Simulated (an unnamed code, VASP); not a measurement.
One calculation of WS2, two programs

```
CELL_PARAMETERS angstrom
1.50005 0.86605 6.31741
-1.50005 0.86605 6.31741
0.00000 -1.73211 6.31741
ATOMIC_POSITIONS crystal
W 0.00000 0.00000 0.00000
S 0.75030 0.75030 0.75030
S 0.58100 0.58100 0.58100
```

Change from the starting cell: strain -0.050 along x and y, +0.025 along z, atoms carried along.

Alike in both runs: task single point; functional r2SCAN; k mesh 12 × 12 × 12; occupations gaussian, width 0.05 eV; no spin polarisation.

```csv
,VASP,unnamed code
version,VASP 6.6.1,unnamed code
potentials or method,"VASP PAW PBE potentials, release 64 (W_sv, S)","scalar-relativistic, plane waves, PAW"
plane-wave cutoff (eV),520,500
valence electrons in the cell,26,26
```

```tsv
	VASP	unnamed code	unnamed code less VASP
gap on the k mesh at the Fermi level (eV)	1.41	1.40	-0.013
least direct gap on the mesh (eV)	2.57	2.57	+0.001
pressure (GPa)	18.5	18.2	-0.30
traceless stress, the component that is largest in VASP (GPa)	-11.80	-11.71	+0.086
rms of the force components (eV/Å)	0.359	0.352	-0.0075
```

VASP's potentials were made for PBE, not for r2SCAN. Atom by atom the forces differ by 0.015 eV/Å (rms over components).

Neither program's run includes spin-orbit coupling.

Cost of the runs:

- unnamed code: 61 s of wall time on 1 thread of an Intel Xeon at 2.5 GHz (Skylake/Cascade Lake), started by `dft run input.yaml --threads 1 --pin off --max-ram 2560MiB --backend cpu --events-out ev --progress --plain --runs-dir out`.

Each time is that of a single run on a shared host, so it is rough. A time includes anything else that the run computed. The unnamed code was a development build.
